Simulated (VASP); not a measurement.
# BeH2 (Cmme) in VASP: single point with PBE

Aim: the single point of BeH2 with PBE.

All numbers are computed with VASP 6.6.1; they aren't measurements. Logs are shortened: lines on timing, memory, paths and dates and some standing lists are left out, and cuts for length are marked.

## 1. The cell of the first run

It takes space group Cmme (No. 67, orthorhombic). The conventional cell has a = 6.630 Å, b = 8.136 Å, c = 4.734 Å, α = 90.00°, β = 90.00°, γ = 90.00°. Be (site symmetry m) has 4 H at 1.19 to 1.23 Å within 1.6 Å. Within 1.6 Å of Be (site symmetry 222) lie 4 H at 1.19 Å. Within 1.6 Å of H (site symmetry mm2) lie 2 Be at 1.19 Å. Within 1.7 Å of H (site symmetry 2/m) lie 2 Be at 1.23 Å. Within 1.7 Å of H (site symmetry 1) lie 2 Be at 1.19 Å and 2 H at 1.66 to 1.69 Å.

The cell was built from a structure type or drawn by symmetry, and may not be a known phase.

## 2. Single point, PBE

Input file INCAR:

```
PREC = Accurate
ENCUT = 520
EDIFF = 1E-6
ISMEAR = 0
SIGMA = 0.1
LREAL = Auto
LASPH = T
NELM = 60
ALGO = Normal
ISIF = 2
LWAVE = F
LCHARG = F
GGA = PE
NBANDS = 27
```

Input file KPOINTS:

```
regular mesh
0
Gamma
  4 4 4
```

Input file POSCAR:

```
BeH2
1.0
    3.3150628500     -4.0678517800      0.0000000000
    3.3150628500      4.0678517800      0.0000000000
    0.0000000000      0.0000000000      4.7336067600
Be H
6 12
Direct
    0.6039974100      0.3960025900      0.3101849400
    0.8960025900      0.1039974100      0.3101849400
    0.3960025900      0.6039974100      0.6898150600
    0.1039974100      0.8960025900      0.6898150600
    0.7500000000      0.7500000000      0.0000000000
    0.2500000000      0.2500000000      0.0000000000
    0.7500000000      0.2500000000      0.3101849400
    0.5000000000      0.5000000000      0.5000000000
    0.6769987100      0.5730012900      0.1550924700
    0.4269987100      0.3230012900      0.1550924700
    0.0000000000      0.0000000000      0.5000000000
    0.8230012900      0.9269987100      0.1550924700
    0.0730012900      0.1769987100      0.1550924700
    0.2500000000      0.7500000000      0.6898150600
    0.5730012900      0.6769987100      0.8449075300
    0.3230012900      0.4269987100      0.8449075300
    0.9269987100      0.8230012900      0.8449075300
    0.1769987100      0.0730012900      0.8449075300
```

Potentials or basis: VASP PAW PBE potentials, release 64 (Be, H).

Command:

```
$ cat potpaw_PBE.64/Be/POTCAR potpaw_PBE.64/H/POTCAR > POTCAR
$ mpirun -np 1 vasp_std > vasp.out
```

OUTCAR:

```text
PREC = Accurate
   ENCUT = 520
   EDIFF = 1E-6
   ISMEAR = 0
   LREAL = Auto
   LASPH = T
   NELM = 60
   ISIF = 2
   GGA = PE

 ion  position               nearest neighbor table
   1  0.604  0.396  0.310-   9 1.19  10 1.19   7 1.19   8 1.23   5 2.37   6 2.37   2 2.38
   2  0.896  0.104  0.310-  12 1.19  13 1.19   7 1.19  11 1.23   5 2.37   6 2.37   1 2.38
   3  0.396  0.604  0.690-  15 1.19  16 1.19  14 1.19   8 1.23   5 2.37   6 2.37   4 2.38
   4  0.104  0.896  0.690-  17 1.19  18 1.19  14 1.19  11 1.23   5 2.37   6 2.37   3 2.38
   5  0.750  0.750  0.000-   9 1.19  12 1.19  15 1.19  17 1.19   1 2.37   2 2.37   3 2.37   4 2.37

   6  0.250  0.250  0.000-  10 1.19  13 1.19  16 1.19  18 1.19   1 2.37   2 2.37   3 2.37   4 2.37

   7  0.750  0.250  0.310-   1 1.19   2 1.19
   8  0.500  0.500  0.500-   1 1.23   3 1.23
   9  0.677  0.573  0.155-   1 1.19   5 1.19
  10  0.427  0.323  0.155-   1 1.19   6 1.19
  11  0.000  0.000  0.500-   2 1.23   4 1.23
  12  0.823  0.927  0.155-   2 1.19   5 1.19
  13  0.073  0.177  0.155-   2 1.19   6 1.19
  14  0.250  0.750  0.690-   3 1.19   4 1.19
  15  0.573  0.677  0.845-   3 1.19   5 1.19
  16  0.323  0.427  0.845-   3 1.19   6 1.19
  17  0.927  0.823  0.845-   4 1.19   5 1.19
  18  0.177  0.073  0.845-   4 1.19   6 1.19

  LATTYP: Found a base centered orthorhombic cell.
 ALAT       =     6.6301257000
 B/A-ratio  =     1.2270813448
 C/A-ratio  =     0.7139543010

  Lattice vectors:

 A1 = (   3.3150628500,  -4.0678517800,   0.0000000000)
 A2 = (   3.3150628500,   4.0678517800,   0.0000000000)
 A3 = (   0.0000000000,   0.0000000000,   4.7336067600)

Analysis of symmetry for initial positions (statically):
=====================================================================
 Subroutine PRICEL returns:
 Original cell was already a primitive cell.

 Routine SETGRP: Setting up the symmetry group for a
 base centered orthorhombic supercell.

 Subroutine GETGRP returns: Found  8 space group operations
 (whereof  4 operations were pure point group operations)
 out of a pool of  8 trial point group operations.

The static configuration has the point symmetry C_2h.
 The point group associated with its full space group is D_2h.

Analysis of symmetry for dynamics (positions and initial velocities):
=====================================================================
 Subroutine PRICEL returns:
 Original cell was already a primitive cell.

[... 139 lines left out ...]
   NSW    =      0    number of steps for IOM
   IBRION =     -1    ionic relax: 0-MD 1-quasi-New 2-CG
   NFREE  =      0    steps in history (QN), initial steepest desc. (CG)
   ISIF   =      2    stress and relaxation
   ISYM   =      2    0-nonsym 1-usesym 2-fastsym
   POTIM  = 0.5000    time-step for ionic-motion
   TEBEG  =    0.0;   TEEND  =   0.0 temperature during run
   PSTRESS=    0.0 pullay stress
   NELECT =      24.0000    total number of electrons
   NUPDOWN=      -1.0000    fix difference up-down
   EMIN   =  10.00;   EMAX   =-10.00  energy-range for DOS
   EFERMI =   0.00;   METHOD = LEGACY
   ISMEAR =     0;   SIGMA  =   0.10  broadening in eV -4-tet -1-fermi 0-gaus
   EFERMI_NEDOS =   21; number of points for ismear=-14 and -15
   IALGO  =     38    algorithm
   IMIX   =      4    mixing-type and parameters
     AMIX     =   0.40;   BMIX     =  1.00
     AMIX_MAG =   1.60;   BMIX_MAG =  1.00
  volume/ion in A,a.u.               =       7.09        47.86
  Fermi-wavevector in a.u.,A,eV,Ry     =   0.937819  1.772220 11.966377  0.879504
  Thomas-Fermi vector in A             =   2.064968
   LORBIT       =      0    0 simple, 1 ext, 2 COOP (PROOUT), +10 PAW based schemes
   GGA     = PE    functional components
   LHFCALC =     F    Hartree Fock is set to
   AEXX    =    0.0000 exact exchange contribution
   IVDW    =     0    specifies the selected vdW correction
   LEPSILON=     F    determine dielectric tensor
   LRPA    =     F    only Hartree local field effects (RPA)
 non-spin polarized calculation
 Gauss-broadening in eV      SIGMA  =   0.10
  energy-cutoff  :      520.00
  volume of cell :      127.67
 maximum number of plane-waves:      3466
   NGX = 19   NGY = 19   NGZ = 17

 number of electron      24.0000005 magnetization

 Free energy of the ion-electron system (eV)
  ---------------------------------------------------
  ext. energy  EPLUGINS =         0.00000000
  ---------------------------------------------------
  free energy    TOTEN  =       -53.37181635 eV

  energy without entropy =      -53.37181635  energy(sigma->0) =      -53.37181635

 E-fermi :  -0.2864     XC(G=0):  -7.7527

 val. band max:       -0.7162504122   @ k =   0.5000   0.5000   0.0000
 cond. band min:       3.1582014516   @ k =   0.5000   0.5000   0.0000
 fundamental gap:      3.8744518638
 Fermi energy:        -0.2864223433

 k-point     1 :       0.0000    0.0000    0.0000
  band No.  band energies     occupation
      1      -9.7497      2.00000
      2      -7.7495      2.00000
      3      -6.6441      2.00000
      4      -5.8149      2.00000
      5      -5.0092      2.00000
      6      -4.5696      2.00000
[... 556 lines left out ...]
     23       9.4051      0.00000
     24       9.5433      0.00000
 [bands above 24 left out]

------------------------ aborting loop because EDIFF is reached ----------------------------------------

  FORCE on cell =-STRESS in cart. coord.  units (eV):
  Direction    XX          YY          ZZ          XY          YZ          ZX
  --------------------------------------------------------------------------------------
  -------------------------------------------------------------------------------------
  Total       34.8633025     29.2002395     31.3199449      0.0000000      0.0000000      0.0000000
  in kB      437.5221533    366.4527096    393.0542644      0.0000000      0.0000000      0.0000000
  external PRESSURE =     399.0097091 kB  Pullay stress =       0.0000000 kB

 VOLUME and BASIS-vectors are now :
 -----------------------------------------------------------------------------
  energy-cutoff  :      520.00
  volume of cell :      127.67
      direct lattice vectors                 reciprocal lattice vectors
     3.315062850 -4.067851780  0.000000000     0.150826703 -0.122915000  0.000000000
     3.315062850  4.067851780  0.000000000     0.150826703  0.122915000  0.000000000
     0.000000000  0.000000000  4.733606760     0.000000000  0.000000000  0.211255402

 POSITION                                       TOTAL-FORCE (eV/Angst)
 -----------------------------------------------------------------------------------
      3.31506     -0.84609      1.46829        -0.000000     -0.018368      1.128782
      3.31506     -3.22176      1.46829        -0.000000      0.018368      1.128782
      3.31506      0.84609      3.26531        -0.000000      0.018368     -1.128782
      3.31506      3.22176      3.26531        -0.000000     -0.018368     -1.128782
      4.97259      0.00000      0.00000        -0.000000     -0.000000      0.000000
      1.65753      0.00000      0.00000        -0.000000     -0.000000      0.000000
[... 10 lines left out ...]
      5.80136     -0.42305      3.99946        -0.705840     -1.088126     -0.255544
      0.82877     -0.42305      3.99946         0.705840     -1.088126     -0.255544
 -----------------------------------------------------------------------------------
    total drift:                               -0.000000     -0.000000     -0.000000

  FREE ENERGIE OF THE ION-ELECTRON SYSTEM (eV)
  ---------------------------------------------------
  free  energy   TOTEN  =       -53.3718163478 eV

  energy  without entropy=      -53.3718163478  energy(sigma->0) =      -53.37181635
```

OSZICAR:

```text
N       E                     dE             d eps       ncg     rms          rms(c)
DAV:   1     0.350249662885E+02    0.35025E+02   -0.94726E+03  1134   0.728E+02
DAV:   2    -0.589749573472E+02   -0.94000E+02   -0.90266E+02  1392   0.153E+02
DAV:   3    -0.635783509438E+02   -0.46034E+01   -0.45856E+01  1537   0.327E+01
DAV:   4    -0.636042314577E+02   -0.25881E-01   -0.25871E-01  1441   0.252E+00
DAV:   5    -0.636044210808E+02   -0.18962E-03   -0.18961E-03  1547   0.210E-01    0.165E+01
DAV:   6    -0.564448034717E+02    0.71596E+01   -0.27026E+00  1281   0.714E+00    0.908E+00
DAV:   7    -0.532620577336E+02    0.31827E+01   -0.57633E+00  1365   0.102E+01    0.152E+00
DAV:   8    -0.533872734754E+02   -0.12522E+00   -0.47524E-01  1306   0.258E+00    0.741E-01
DAV:   9    -0.533705448313E+02    0.16729E-01   -0.38946E-02  1448   0.874E-01    0.141E-01
DAV:  10    -0.533711557042E+02   -0.61087E-03   -0.37416E-03  1333   0.265E-01    0.511E-02
DAV:  11    -0.533717828105E+02   -0.62711E-03   -0.88030E-04  1285   0.138E-01    0.207E-02
DAV:  12    -0.533717994864E+02   -0.16676E-04   -0.31740E-05  1427   0.285E-02    0.113E-02
DAV:  13    -0.533718159803E+02   -0.16494E-04   -0.17229E-05  1279   0.208E-02    0.159E-03
DAV:  14    -0.533718163478E+02   -0.36751E-06   -0.66499E-07  1321   0.413E-03
   1 F= -.53371816E+02 E0= -.53371816E+02  d E =-.881095E-11
```

stdout:

```text
POSCAR found type information on POSCAR BeH
 POSCAR found :  2 types and      18 ions
 scaLAPACK will be used
 LDA part: xc-table for (Slater+PW92), standard interpolation
 POSCAR, INCAR and KPOINTS ok, starting setup
 FFT: planning ... GRIDC
 FFT: planning ... GRID_SOFT
 FFT: planning ... GRID
 WAVECAR not read
 entering main loop
```

Run time: 1.8 min. Hardware: 1 thread of AMD EPYC 7R43 (Zen 3), shared host; peak memory 0.2 GiB.

Results:

```
Free energy            : -53.3718 eV
Pressure               : 39.9 GPa
Largest force          : 1.322 eV/Å
Band gap on the k mesh : 3.87 eV
```

Forces on the atoms (eV/Å):
```
Be   0.000 -0.018  1.129
Be   0.000  0.018  1.129
Be   0.000  0.018 -1.129
Be   0.000 -0.018 -1.129
Be   0.000  0.000  0.000
Be   0.000  0.000  0.000
H    0.000  0.000  0.894
H    0.000  0.000  0.000
H    0.706 -1.088  0.256
H   -0.706 -1.088  0.256
H    0.000  0.000  0.000
H   -0.706  1.088  0.256
H    0.706  1.088  0.256
H    0.000  0.000 -0.894
H    0.706  1.088 -0.256
H   -0.706  1.088 -0.256
H   -0.706 -1.088 -0.256
H    0.706 -1.088 -0.256
```

Caveat: the cell stands under pressure; forces of over 1 eV/Å act on the atoms, so gaps and moduli don't describe the material at rest. A k mesh can miss the band edges.
